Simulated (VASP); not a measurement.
Here is a VASP 6.6.1 calculation.

Contents of INCAR:

```
PREC = Accurate
ENCUT = 600
EDIFF = 1E-7
ISMEAR = 0
SIGMA = 0.1
LREAL = F
LASPH = T
NELM = 80
ALGO = Normal
ISIF = 3
LWAVE = F
LCHARG = F
GGA = PE
IBRION = 2
NSW = 100
EDIFFG = -0.01
```

Contents of KPOINTS:

```
Automatic mesh
0
Gamma
  6 6 12
```

File POSCAR:

```
CdSn2O3
1.0
    3.8703429004     -4.9866560377      0.0000000000
    3.8703429004      4.9866560377      0.0000000000
    0.0000000000      0.0000000000      3.2455162865
Cd Sn O
1 2 3
Direct
    0.0000000000      0.0000000000      0.5000000000
    0.5000000000      0.0000000000      0.0000000000
    0.0000000000      0.5000000000      0.0000000000
    0.8526472908      0.1473527092      0.0000000000
    0.1473527092      0.8526472908      0.0000000000
    0.5000000000      0.5000000000      0.5000000000
```

Potentials or basis: VASP PAW PBE potentials, release 64 (Cd, Sn_d, O).

The run is started by

```bash
$ cat potpaw_PBE.64/Cd/POTCAR potpaw_PBE.64/Sn_d/POTCAR potpaw_PBE.64/O/POTCAR > POTCAR
$ mpirun -np 1 vasp_std > vasp.out
```

Q: Estimate the space group after relaxing (to 0.1 Å).

A: Cmmm (No. 65).

Q: Predict the relaxed cell.

A: a = 6.295 Å, b = 6.295 Å, c = 3.272 Å, α = 90.00°, β = 90.00°, γ = 104.00°.

Q: Estimate the band gap on the k mesh.

A: Zero (bands 29 and 30 overlap by 0.71 eV).

Q: What does it give for the relaxed volume?

A: 20.97 Å³/atom.

Forces in eV/Å, atoms in the order of the input:
```
Cd   0.000  0.000  0.000
Sn   0.000  0.000  0.000
Sn   0.000  0.000  0.000
O    0.000  0.009  0.000
O    0.000 -0.009  0.000
O    0.000  0.000  0.000
```

Caveat: semilocal functionals underestimate gaps, and a narrow one can read as zero; spin-orbit coupling is left out, which moves the levels of the heavy elements.

Time and hardware: the PBE cell relaxation behind this (6 atoms in its input) needed 25 min of wall time on one MPI rank of Intel Xeon 6975P-C (Granite Rapids). The host was shared, so the time is rough.
